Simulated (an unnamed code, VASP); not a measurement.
## Cu2O: VASP beside the unnamed code

```
CELL_PARAMETERS angstrom
4.34122 0.00000 0.00000
0.00000 4.34122 0.00000
0.00000 0.00000 4.22577
ATOMIC_POSITIONS crystal
Cu 0.25000 0.25000 0.25000
Cu 0.25000 0.75000 0.75000
Cu 0.75000 0.75000 0.25000
Cu 0.75000 0.25000 0.75000
O 0.00000 0.00000 0.00000
O 0.50000 0.50000 0.50000
```

Alike in both runs: task single point; functional PBE; k mesh 8 × 8 × 8; occupations gaussian, width 0.02 eV; no spin polarisation.

|  | VASP | unnamed code |
| --- | --- | --- |
| version | VASP 6.6.1 | unnamed code |
| potentials or method | VASP PAW PBE potentials, release 64 (Cu, O) | scalar-relativistic, plane waves, PAW |
| plane-wave cutoff (eV) | 600 | 420 |
| valence electrons in the cell | 56 | 88 |

The unnamed code gave:

```
gap on the k mesh at the Fermi level (eV)                     : 0.43
least direct gap on the mesh (eV)                             : 0.43
pressure (GPa)                                                : -0.3
traceless stress, the component that is largest in VASP (GPa) : 0.34
```

Problem. What did VASP give for the same quantities?

Solution. gap on the k mesh at the Fermi level (eV): 0.43; least direct gap on the mesh (eV): 0.43; pressure (GPa): 0.3; traceless stress, the component that is largest in VASP (GPa): 0.31.

With one functional, cell and mesh, what is left measures potentials, basis and numerics. VASP's potentials hold 56 valence electrons a cell and the unnamed code's 88, so a difference there can come from the potentials and not from the codes.

Time and hardware:

|  | VASP | unnamed code |
| --- | --- | --- |
| wall time | not given | 20 s |
| run on | 1 core | 1 thread |
| processor | virtual AMD Turin | Arm Neoverse V2 |
| launch command | `mpirun -np 1 vasp_std > vasp.out` | `dft run input.yaml --threads 1 --pin off --max-ram 2560MiB --backend cpu --events-out ev --progress --plain --runs-dir out` |

Each run was timed once on a shared host, so it is rough. A time includes anything else that the run computed. The unnamed code was a development build.
